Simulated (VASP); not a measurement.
# Li64O31F (a cell with a defect) in VASP: single point with PBEsol

Aim: the single point of Li64O31F (a cell with a defect) with PBEsol.

All numbers are computed with VASP 6.6.1; they aren't measurements. Logs are shortened: lines on timing, memory, paths and dates and some standing lists are left out, and cuts for length are marked.

## (1) The cell of the first run

The cell holds a defect, 96 atoms: a = 9.160 Å, b = 9.160 Å, c = 9.160 Å, α = 90.00°, β = 90.00°, γ = 90.00°.

## (2) Single point, PBEsol

Contents of INCAR:

```
SYSTEM = Li64O31F
PREC     = Accurate       ! precision mode
ENCUT    = 650            ! plane-wave cutoff, eV
EDIFF    = 1E-6           ! SCF threshold, eV
ISMEAR   = -1             ! smearing method
SIGMA    = 0.05           ! smearing width, eV
LREAL    = Auto         
LASPH    = .TRUE.         ! aspherical terms in the spheres
NELM     = 120            ! most SCF steps
ALGO     = Normal         ! electronic algorithm
ISIF     = 2              ! what is computed and relaxed
LWAVE    = .FALSE.        ! write WAVECAR
LCHARG   = .TRUE.         ! write CHGCAR
GGA      = PS             ! functional
LELF     = .TRUE.         ! ELF
LVHAR    = .TRUE.       
NBANDS   = 246            ! bands
NELECT   = 386.0        
ISYM     = 0            
GGA_COMPAT= .FALSE.
```

Contents of KPOINTS:

```
Automatic mesh
0
Gamma
  1 1 1
  0.25 0.25 0.25
```

Contents of POSCAR:

```
Li64O31F
1.0
    9.1597740000      0.0000000000      0.0000000000
    0.0000000000      9.1597740000      0.0000000000
    0.0000000000      0.0000000000      9.1597740000
Li O F
64 31 1
Direct
    0.3751040000      0.1269280000      0.1229960000
    0.3780880000      0.1305220000      0.6218950000
    0.3754900000      0.6270650000      0.1243150000
    0.3703880000      0.6330390000      0.6296300000
    0.8750080000      0.1278670000      0.1249340000
    0.8769120000      0.1269640000      0.6249600000
    0.8752890000      0.6274560000      0.1246670000
    0.8755700000      0.6270640000      0.6245050000
    0.1245970000      0.3772540000      0.1245330000
    0.1227870000      0.3773860000      0.6245920000
    0.1251240000      0.8774900000      0.1250540000
    0.1248480000      0.8774710000      0.6246910000
    0.6246580000      0.3773760000      0.1227120000
    0.6269610000      0.3703400000      0.6268820000
    0.6247610000      0.8774680000      0.1247760000
    0.6246260000      0.8772880000      0.6245500000
    0.1230620000      0.1269200000      0.3750330000
    0.1249990000      0.1278690000      0.8749410000
    0.1243860000      0.6270560000      0.3754280000
    0.1247360000      0.6274560000      0.8752240000
    0.6219670000      0.1305190000      0.3780240000
    0.6250280000      0.1269680000      0.8768530000
    0.6297060000      0.6330440000      0.3703310000
    0.6245740000      0.6270650000      0.8755060000
    0.1251120000      0.1279600000      0.1250540000
    0.1231560000      0.1270190000      0.6249490000
    0.1247980000      0.6272990000      0.1247390000
    0.1243750000      0.6270850000      0.6245150000
    0.6250250000      0.1270100000      0.1231020000
    0.6220060000      0.1305170000      0.6219340000
    0.6245820000      0.6270830000      0.1243170000
    0.6294920000      0.6328010000      0.6294260000
    0.3732290000      0.3706210000      0.3731810000
    0.3753450000      0.3774060000      0.8771420000
    0.3754920000      0.8775220000      0.3754210000
    0.3753890000      0.8774890000      0.8751770000
    0.8772000000      0.3774110000      0.3752790000
    0.8753580000      0.3772260000      0.8752930000
    0.8752420000      0.8774940000      0.3753280000
    0.8748810000      0.8774340000      0.8748200000
    0.3753670000      0.3773840000      0.1228860000
    0.3730680000      0.3703810000      0.6269960000
    0.3753520000      0.8775550000      0.1248790000
    0.3755140000      0.8775600000      0.6245930000
    0.8754280000      0.3771400000      0.1246640000
    0.8772500000      0.3774300000      0.6246150000
    0.8749980000      0.8776010000      0.1251420000
    0.8753280000      0.8775910000      0.6246490000
    0.3780970000      0.1307370000      0.3780410000
    0.3750620000      0.1270640000      0.8769500000
    0.3705490000      0.6330190000      0.3704810000
    0.3755620000      0.6270680000      0.8756870000
    0.8770220000      0.1270660000      0.3750000000
    0.8750940000      0.1279110000      0.8750280000
    0.8757690000      0.6270740000      0.3754990000
    0.8754190000      0.6272850000      0.8753470000
    0.1229380000      0.3773760000      0.3753090000
    0.1247250000      0.3771380000      0.8753550000
    0.1249380000      0.8775510000      0.3752860000
    0.1252010000      0.8775980000      0.8749240000
    0.6270490000      0.3703760000      0.3729960000
    0.6246860000      0.3774330000      0.8771770000
    0.6246690000      0.8775660000      0.3754490000
    0.6247190000      0.8775940000      0.8752540000
    0.0000450000      0.0015080000      0.9999750000
    0.0000500000      0.9990680000      0.4999880000
    0.0000550000      0.5034030000      0.9999870000
    0.0000480000      0.5054490000      0.4999680000
    0.5000510000      0.9990650000      0.9999850000
    0.5000870000      0.9891150000      0.5000210000
    0.5000300000      0.5054480000      0.9999770000
    0.2469260000      0.2521730000      0.9999970000
    0.2307860000      0.2507170000      0.4999530000
    0.2492470000      0.7526550000      0.0000120000
    0.2464460000      0.7541800000      0.4999940000
    0.7531580000      0.2521560000      0.9999540000
    0.7693200000      0.2507110000      0.4999620000
    0.7508680000      0.7526650000      0.9999750000
    0.7536790000      0.7541420000      0.5000060000
    0.2497310000      0.0021650000      0.2496620000
    0.2497220000      0.0021290000      0.7503220000
    0.2475980000      0.5028990000      0.2475340000
    0.2474940000      0.5029130000      0.7524760000
    0.7503970000      0.0021260000      0.2496540000
    0.7503690000      0.0021090000      0.7503010000
    0.7525470000      0.5029130000      0.2474290000
    0.7525110000      0.5029290000      0.7524410000
    0.0000570000      0.2521730000      0.2468570000
    0.0000170000      0.2521550000      0.7530880000
    0.0000810000      0.7526520000      0.2491820000
    0.0000440000      0.7526650000      0.7508020000
    0.5000200000      0.2507100000      0.2307320000
    0.5000230000      0.2507140000      0.7692490000
    0.5000620000      0.7541820000      0.2463800000
    0.5000730000      0.7541350000      0.7536020000
    0.5000570000      0.2657140000      0.4999990000
```

Potentials or basis: VASP PAW PBE potentials, release 64 (Li_sv, O, F).

Run with:

```bash
$ cat potpaw_PBE.64/Li_sv/POTCAR potpaw_PBE.64/O/POTCAR potpaw_PBE.64/F/POTCAR > POTCAR
$ mpirun -np 1 vasp_std > vasp.out
```

OUTCAR:

```text
SYSTEM = Li64O31F
   PREC = Accurate
   ENCUT = 650
   EDIFF = 1E-6
   ISMEAR = -1
   LREAL = Auto
   LASPH = .TRUE.
   NELM = 120
   ISIF = 2
   GGA = PS
   NELECT = 386.0
   ISYM = 0

 ion  position               nearest neighbor table
   1  0.375  0.127  0.123-  92 1.89  69 1.99  72 1.99  80 1.99  50 2.25  43 2.28  29 2.29  25 2.29
                            41 2.29  49 2.34
   2  0.378  0.131  0.622-  96 2.01  81 2.04  70 2.04  73 2.07  93 2.07  42 2.20  49 2.23  30 2.23
                            44 2.32  26 2.34  50 2.34
   3  0.375  0.627  0.124-  71 1.96  94 1.98  82 1.98  74 1.99  51 2.26  52 2.28  31 2.28  41 2.29
                            43 2.29  27 2.30
   4  0.370  0.633  0.630-  75 1.98  95 1.98  83 1.99  44 2.24  28 2.25  52 2.25  32 2.37  51 2.37
                            42 2.41
   5  0.875  0.128  0.125-  76 1.96  88 1.96  84 1.98  65 1.99  45 2.28  54 2.29  29 2.29  53 2.29
                            25 2.29  47 2.29
   6  0.877  0.127  0.625-  77 1.89  66 1.99  89 1.99  85 1.99  26 2.26  48 2.28  53 2.29  54 2.29
                            46 2.29  30 2.34
   7  0.875  0.627  0.125-  86 1.96  67 1.98  78 1.98  90 1.98  56 2.28  27 2.29  47 2.29  45 2.29
                            31 2.30  55 2.30
   8  0.876  0.627  0.625-  68 1.96  79 1.98  87 1.98  91 1.99  32 2.26  28 2.28  55 2.28  46 2.29
                            48 2.29  56 2.30
   9  0.125  0.377  0.125-  82 1.97  88 1.97  72 1.97  67 1.98  45 2.28  58 2.28  25 2.28  27 2.29
[... 171 lines left out ...]
  95  0.500  0.754  0.754-  36 1.95  64 1.96  24 1.98  52 1.98   4 1.98  32 1.98  16 1.99  44 1.99

  96  0.500  0.266  0.500-  14 1.90  33 1.90  42 1.90  61 1.90  49 2.01   2 2.01  21 2.01  30 2.01

IMPORTANT INFORMATION: All symmetrisations will be switched off!
NOSYMM: (Re-)initialisation of all symmetry stuff for point group C_1.

----------------------------------------------------------------------------------------

                                     Primitive cell

  volume of cell :     768.5184

  direct lattice vectors                    reciprocal lattice vectors
     9.159774000  0.000000000  0.000000000     0.109172999  0.000000000  0.000000000
     0.000000000  9.159774000  0.000000000     0.000000000  0.109172999  0.000000000
     0.000000000  0.000000000  9.159774000     0.000000000  0.000000000  0.109172999

  length of vectors
     9.159774000  9.159774000  9.159774000     0.109172999  0.109172999  0.109172999

  position of ions in fractional coordinates (direct lattice)
     0.375104000  0.126928000  0.122996000
     0.378088000  0.130522000  0.621895000
     0.375490000  0.627065000  0.124315000
     0.370388000  0.633039000  0.629630000
     0.875008000  0.127867000  0.124934000
     0.876912000  0.126964000  0.624960000
[... 88 lines left out ...]
     0.500073000  0.754135000  0.753602000
     0.500057000  0.265714000  0.499999000

  ion indices of the primitive-cell ions
   primitive index   ion index
                 1           1
                 2           2
                 3           3
                 4           4
                 5           5
                 6           6
[... 88 lines left out ...]
                95          95
                96          96

----------------------------------------------------------------------------------------

 KPOINTS: Automatic mesh

Automatic generation of k-mesh.
 Grid dimensions read from file:
 generate k-points for:    1    1    1
   k-points           NKPTS =      4   k-points in BZ     NKDIM =      4   number of bands    NBANDS=    246
   number of dos      NEDOS =    301   number of ions     NIONS =     96
   total plane-waves  NPLWV = 512000
   dimension x,y,z NGX =    80 NGY =   80 NGZ =   80
   dimension x,y,z NGXF=   160 NGYF=  160 NGZF=  160
   ions per type =              64  31   1
   NGX,Y,Z   is equivalent  to a cutoff of  14.52, 14.52, 14.52 a.u.
   NGXF,Y,Z  is equivalent  to a cutoff of  29.04, 29.04, 29.04 a.u.
 SYSTEM =  Li64O31F
   PREC   = accura    normal or accurate (medium, high low for compatibility)
   ISTART =      0    job   : 0-new  1-cont  2-samecut
   ICHARG =      2    charge: 1-file 2-atom 10-const
   ISPIN  =      1    spin polarized calculation?
   LNONCOLLINEAR =      F non collinear calculations
   LSORBIT =      F    spin-orbit coupling
   LASPH  =      T    aspherical Exc in radial PAW
   ENCUT  =  650.0 eV  47.77 Ry    6.91 a.u.  19.04 19.04 19.04*2*pi/ulx,y,z
   NELM   =    120;   NELMIN=  2; NELMDL= -5     # of ELM steps
   EDIFF  = 0.1E-05   stopping-criterion for ELM
   LREAL  =      T    real-space projection
   EDIFFG = 0.1E-04   stopping-criterion for IOM
   NSW    =      0    number of steps for IOM
   IBRION =     -1    ionic relax: 0-MD 1-quasi-New 2-CG
   NFREE  =      0    steps in history (QN), initial steepest desc. (CG)
   ISIF   =      2    stress and relaxation
   ISYM   =      0    0-nonsym 1-usesym 2-fastsym
   POTIM  = 0.5000    time-step for ionic-motion
   TEBEG  =    0.0;   TEEND  =   0.0 temperature during run
   PSTRESS=    0.0 pullay stress
   NELECT =     386.0000    total number of electrons
   NUPDOWN=      -1.0000    fix difference up-down
   EMIN   =  10.00;   EMAX   =-10.00  energy-range for DOS
   EFERMI =   0.00;   METHOD = LEGACY
   ISMEAR =    -1;   SIGMA  =   0.05  broadening in eV -4-tet -1-fermi 0-gaus
   EFERMI_NEDOS =   21; number of points for ismear=-14 and -15
   IALGO  =     38    algorithm
   IMIX   =      4    mixing-type and parameters
     AMIX     =   0.40;   BMIX     =  1.00
     AMIX_MAG =   1.60;   BMIX_MAG =  1.00
  volume/ion in A,a.u.               =       8.01        54.02
  Fermi-wavevector in a.u.,A,eV,Ry     =   1.301325  2.459148 23.040749  1.693447
  Thomas-Fermi vector in A             =   2.432466
   LORBIT       =      0    0 simple, 1 ext, 2 COOP (PROOUT), +10 PAW based schemes
   GGA     = PS    functional components
   LHFCALC =     F    Hartree Fock is set to
   AEXX    =    0.0000 exact exchange contribution
   IVDW    =     0    specifies the selected vdW correction
   LEPSILON=     F    determine dielectric tensor
   LRPA    =     F    only Hartree local field effects (RPA)
 non-spin polarized calculation
  energy-cutoff  :      650.00
  volume of cell :      768.52
 maximum number of plane-waves:     28948
 NGX is ok and might be reduce to    80
   NGX = 39   NGY = 39   NGZ = 39

 number of electron     386.0000021 magnetization

 Free energy of the ion-electron system (eV)
  ---------------------------------------------------
  ext. energy  EPLUGINS =         0.00000000
  ---------------------------------------------------
  free energy    TOTEN  =      -461.42902383 eV

  energy without entropy =     -461.42902383  energy(sigma->0) =     -461.42902383

 E-fermi :   5.5936     XC(G=0): -10.0691

 val. band max:        4.4624137935   @ k =  -0.2500   0.2500   0.2500
 cond. band min:       6.7401472110   @ k =   0.2500  -0.2500   0.2500
 fundamental gap:      2.2777334175
 Fermi energy:         5.5935712692

 k-point     1 :       0.2500    0.2500    0.2500
  band No.  band energies     occupation
      1     -41.0845      2.00000
      2     -41.0033      2.00000
      3     -41.0016      2.00000
      4     -40.9303      2.00000
      5     -40.9284      2.00000
      6     -40.8933      2.00000
[... 821 lines left out ...]
    204       7.8840      0.00000
    205       8.0972      0.00000
 [bands above 205 left out]

------------------------ aborting loop because EDIFF is reached ----------------------------------------

  FORCE on cell =-STRESS in cart. coord.  units (eV):
  Direction    XX          YY          ZZ          XY          YZ          ZX
  --------------------------------------------------------------------------------------
  -------------------------------------------------------------------------------------
  Total       14.1142773     12.9302156     14.1188151     -0.0205745     -0.0120579     -0.0079902
  in kB       29.4248971     26.9564112     29.4343573     -0.0428930     -0.0251379     -0.0166577
  external PRESSURE =      28.6052219 kB  Pullay stress =       0.0000000 kB

 VOLUME and BASIS-vectors are now :
 -----------------------------------------------------------------------------
  energy-cutoff  :      650.00
  volume of cell :      768.52
      direct lattice vectors                 reciprocal lattice vectors
     9.159774000  0.000000000  0.000000000     0.109172999  0.000000000  0.000000000
     0.000000000  9.159774000  0.000000000     0.000000000  0.109172999  0.000000000
     0.000000000  0.000000000  9.159774000     0.000000000  0.000000000  0.109172999

 POSITION                                       TOTAL-FORCE (eV/Angst)
 -----------------------------------------------------------------------------------
      3.43587      1.16263      1.12662        -0.013073     -0.005349     -0.012715
      3.46320      1.19555      5.69642         0.004994      0.001691     -0.001958
      3.43940      5.74377      1.13870        -0.001181      0.006225      0.001824
      3.39267      5.79849      5.76727         0.003768     -0.011699     -0.004536
      8.01488      1.17123      1.14437         0.003614     -0.001504      0.001513
      8.03232      1.16296      5.72449         0.017704     -0.006295      0.014305
[... 88 lines left out ...]
      4.58056      6.90771      6.90282        -0.003436     -0.005245     -0.004289
      4.58041      2.43388      4.57988        -0.000334     -0.026609     -0.000761
 -----------------------------------------------------------------------------------
    total drift:                                0.015700      0.343155     -0.014082

  FREE ENERGIE OF THE ION-ELECTRON SYSTEM (eV)
  ---------------------------------------------------
  free  energy   TOTEN  =      -461.4290238319 eV

  energy  without entropy=     -461.4290238312  energy(sigma->0) =     -461.42902383
```

Wall time 49 min (1 thread of Intel Xeon 8259CL, shared host); peak memory 1.4 GiB.

Results:

* Free energy: -461.4290 eV
* Largest force: 0.033 eV/Å

Forces in eV/Å, atoms in the order of the input:
```
Li  -0.013 -0.005 -0.013
Li   0.005  0.002 -0.002
Li  -0.001  0.006  0.002
Li   0.004 -0.012 -0.005
Li   0.004 -0.002  0.002
Li   0.018 -0.006  0.014
Li   0.006  0.001 -0.001
Li   0.004  0.009  0.006
Li   0.001  0.002  0.001
Li  -0.006  0.010  0.008
Li   0.002  0.006  0.003
Li  -0.001  0.007  0.004
Li   0.008  0.010 -0.006
Li   0.006  0.005  0.006
Li   0.003  0.006  0.000
Li   0.009  0.000  0.009
Li  -0.012 -0.005 -0.014
Li   0.001 -0.002  0.004
Li   0.002  0.008 -0.002
Li  -0.001  0.001  0.006
Li  -0.002  0.002  0.004
Li   0.015 -0.006  0.017
Li  -0.004 -0.012  0.003
Li   0.005  0.008  0.005
Li  -0.003 -0.006 -0.003
Li  -0.017 -0.009  0.014
Li  -0.006  0.010 -0.006
Li  -0.003  0.004  0.002
Li   0.014 -0.009 -0.018
Li  -0.004 -0.002 -0.004
Li   0.002  0.004 -0.003
Li  -0.002 -0.006 -0.002
Li  -0.007  0.001 -0.007
Li  -0.005  0.010  0.014
Li  -0.006 -0.003 -0.006
Li  -0.004  0.005  0.003
Li   0.012  0.010 -0.004
Li   0.005  0.004  0.004
Li   0.003  0.005 -0.005
Li   0.001  0.007  0.001
Li  -0.008  0.008 -0.012
Li  -0.005  0.006  0.005
Li  -0.003  0.001 -0.004
Li  -0.009 -0.008  0.007
Li   0.001  0.010 -0.006
Li   0.006  0.006  0.006
Li  -0.003 -0.001 -0.002
Li  -0.002  0.000  0.004
Li   0.000 -0.002  0.002
Li  -0.014 -0.011  0.013
Li   0.004 -0.007  0.002
Li  -0.005  0.004  0.000
Li   0.013 -0.011 -0.015
Li  -0.002 -0.006 -0.002
Li   0.000  0.004 -0.007
Li  -0.001  0.010 -0.002
Li  -0.012  0.009 -0.010
Li  -0.006  0.010  0.000
Li  -0.004  0.002 -0.003
Li  -0.001  0.000 -0.003
Li   0.005  0.007 -0.005
Li   0.006  0.006  0.007
Li   0.005 -0.008 -0.008
Li   0.004  0.000 -0.003
O    0.000  0.001  0.001
O    0.001  0.000  0.000
O   -0.001 -0.005  0.000
O   -0.002 -0.008  0.001
O    0.000  0.000  0.001
O   -0.001  0.025 -0.001
O    0.000 -0.008  0.000
O    0.006 -0.002 -0.002
O    0.032 -0.005  0.004
O    0.003 -0.001 -0.001
O    0.004 -0.005  0.001
O   -0.008 -0.001  0.001
O   -0.033 -0.004  0.000
O   -0.004 -0.003  0.001
O   -0.005 -0.006 -0.003
O    0.004  0.003  0.004
O    0.004  0.006 -0.004
O    0.005 -0.007  0.005
O    0.009 -0.008 -0.006
O   -0.004  0.005  0.005
O   -0.003  0.005 -0.004
O   -0.007 -0.008  0.010
O   -0.007 -0.011 -0.007
O   -0.001 -0.003  0.007
O    0.002 -0.002 -0.007
O   -0.001 -0.001  0.003
O    0.000 -0.003 -0.004
O    0.004 -0.004  0.032
O    0.000 -0.004 -0.031
O    0.000 -0.005  0.004
O   -0.003 -0.005 -0.004
F    0.000 -0.027 -0.001
```

Caveat: the cell carries a net charge on a neutralising background, which shifts energy and pressure; the cell is charged against a uniform background, so pressure and absolute levels hang on convention; the PAW data sets were made with another functional, which shifts forces and pressure a little.
